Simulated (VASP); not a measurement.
A run of VASP 6.6.1 is set up as follows.

The input POSCAR:

```
BAs
1.0
    2.8832550440      0.0000000000      0.0000000000
    0.0000000000      2.8832550440      0.0000000000
    0.0000000000      0.0000000000      2.8832550440
B As
1 1
Direct
    0.5000000000      0.5000000000      0.5000000000
    0.0000000000      0.0000000000      0.0000000000
```

The input INCAR.step1:

```
SYSTEM = BAs
PREC = Accurate ; ENCUT = 520
EDIFF = 1E-5 ; ISMEAR = -1
SIGMA = 0.05 ; LREAL = .False.
LASPH = .True. ; NELM = 80
ALGO = Normal ; ISIF = 2
LWAVE = .True. ; GGA = PE
NBANDS = 11
```

INCAR.step2

```
SYSTEM = BAs
PREC = Accurate ; ENCUT = 520
EDIFF = 1E-7 ; ISMEAR = -1
SIGMA = 0.05 ; LREAL = .False.
LASPH = .True. ; NELM = 80
ALGO = Normal ; ISIF = 2
LWAVE = .False. ; LCHARG = .True.
GGA = PE ; LHFCALC = .True.
AEXX = 0.25 ; HFSCREEN = 0.3
PRECFOCK = Normal ; LELF = .True.
LVHAR = .True. ; ISTART = 1
NBANDS = 11
```

Contents of KPOINTS:

```
Automatic mesh
0
Gamma
  5 5 5
  0 0 0
```

Potentials or basis: VASP PAW PBE potentials, release 64 (B, As).

Command:

```sh
$ cat potpaw_PBE.64/B/POTCAR potpaw_PBE.64/As/POTCAR > POTCAR
$ cp INCAR.step1 INCAR
$ mpirun -np 1 vasp_std > vasp.out
$ cp INCAR.step2 INCAR
$ mpirun -np 1 vasp_std > vasp.out
```

Predict the pressure.

-0.3 GPa.

Estimate the band gap on the k mesh.

zero (bands 4 and 5 overlap by 3.93 eV).

Caveat: the k points lie up to 0.44 Å⁻¹ apart, too coarse for converged energies and pressures of a metal; the PAW data sets were made with another functional, which shifts forces and pressure a little.

Run time: the VASP run behind this (2 atoms in its input) took 1.9 min of wall time on one MPI rank of Intel Xeon 6975P-C (Granite Rapids). The host was shared, so the time is rough.
